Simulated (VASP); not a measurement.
Here is a VASP 6.6.1 calculation.

The input INCAR:

```
SYSTEM = Si8GeO16
PREC = Accurate
ENCUT = 520
EDIFF = 1E-6
ISMEAR = -1
SIGMA = 0.05
LREAL = .False.
LASPH = .True.
NELM = 120
ALGO = Normal
ISIF = 2
LWAVE = .False.
LCHARG = .False.
GGA = PE
IVDW = 12
NBANDS = 89
GGA_COMPAT = .False.
```

Contents of KPOINTS:

```
regular mesh
0
Gamma
  1 1 1
  0 0 0
```

POSCAR

```
Si8GeO16
1.0
   -4.9877000000     -4.9877000000      0.0000000000
    4.9877000000     -4.9877000000      0.0000000000
    0.0000000000      0.0000000000      6.9697000000
Si O Ge
8 16 1
Direct
    0.2542855424      0.4852938228      0.0504325868
    0.0591454979      0.2314493654      0.3311189865
    0.7482707460      0.4847625158      0.5238245549
    0.0101148826      0.7320909437      0.7683257529
    0.7871263308      0.0422539447      0.0216652080
    0.5712252140      0.7290334222      0.2416459819
    0.3146239750     -0.0716863484      0.5471254143
    0.5148465224      0.2216652966      0.7778527053
    0.4076027026      0.6451069631      0.1083834311
    0.9101389418      0.3275257133      0.5026041293
    0.5588748321      0.3787116306      0.5998393044
    0.0720672855      0.6090683080      0.9626813206
    0.8123684263      0.6462798484      0.6815070950
    0.7233293903      0.5442087535      0.3084494311
    0.1971650260      0.3971169076      0.2458642409
    0.3378009904      0.3435751950      0.8869391796
    0.9250957355      0.1374982457      0.1744264459
    0.4934639212      0.8172805101      0.4542376286
    0.1625699220      0.7567115103      0.6131253856
    0.6380095034      0.2031798224      0.9769287057
    0.3664013473      0.0275076689      0.7345509850
    0.2027688113      0.0745935000      0.4113232994
    0.6687150390      0.8811776971      0.1171499491
    0.9348898290      0.9427692123      0.8470809361
    0.7588367384      1.0584938950      0.5731810551
```

Potentials or basis: VASP PAW PBE potentials, release 64 (Si, O, Ge_d).

Launch:

```sh
$ cat potpaw_PBE.64/Si/POTCAR potpaw_PBE.64/O/POTCAR potpaw_PBE.64/Ge_d/POTCAR > POTCAR
$ mpirun -np 1 vasp_gam > vasp.out
```

Predict the dispersion energy per atom.

-0.138 eV.

Predict the largest force.

4.565 eV/Å.

Estimate the pressure.

5.1 GPa.

Forces in eV/Å, atoms in the order of the input:
```
Si   0.536 -1.259 -3.891
Si   0.533 -0.136  0.592
Si   1.415 -0.060  2.138
Si   1.002  2.049  3.481
Si  -2.097 -1.749 -1.212
Si  -2.004  2.334  2.178
Si  -0.024  3.374 -1.026
Si   0.427  1.406 -0.369
O    0.044 -0.677  0.260
O   -3.620 -0.721 -0.180
O    0.932 -0.161  0.119
O   -0.031 -0.063 -0.971
O   -0.486  0.660 -0.640
O    3.722 -1.006 -2.444
O   -0.009  2.421  2.599
O    0.983 -0.062  0.418
O   -0.320 -0.732 -0.267
O   -0.668 -0.218 -1.895
O   -1.356 -2.210 -2.474
O    0.755 -0.816 -0.018
O    0.565 -2.840  2.935
O   -0.275 -0.092 -0.340
O   -0.583 -0.031 -0.112
O    2.068 -0.145  0.987
Ge  -1.509  0.735  0.133
```

Caveat: the k points lie up to 0.90 Å⁻¹ apart, too coarse for converged energies, forces and pressures; the atoms stand as in a frame of molecular dynamics.

Timing: the PBE+D3(BJ) single point behind this (25 atoms in its input) took 65 s on one MPI rank of Intel Xeon 8481C. The host was shared, so the time is rough.
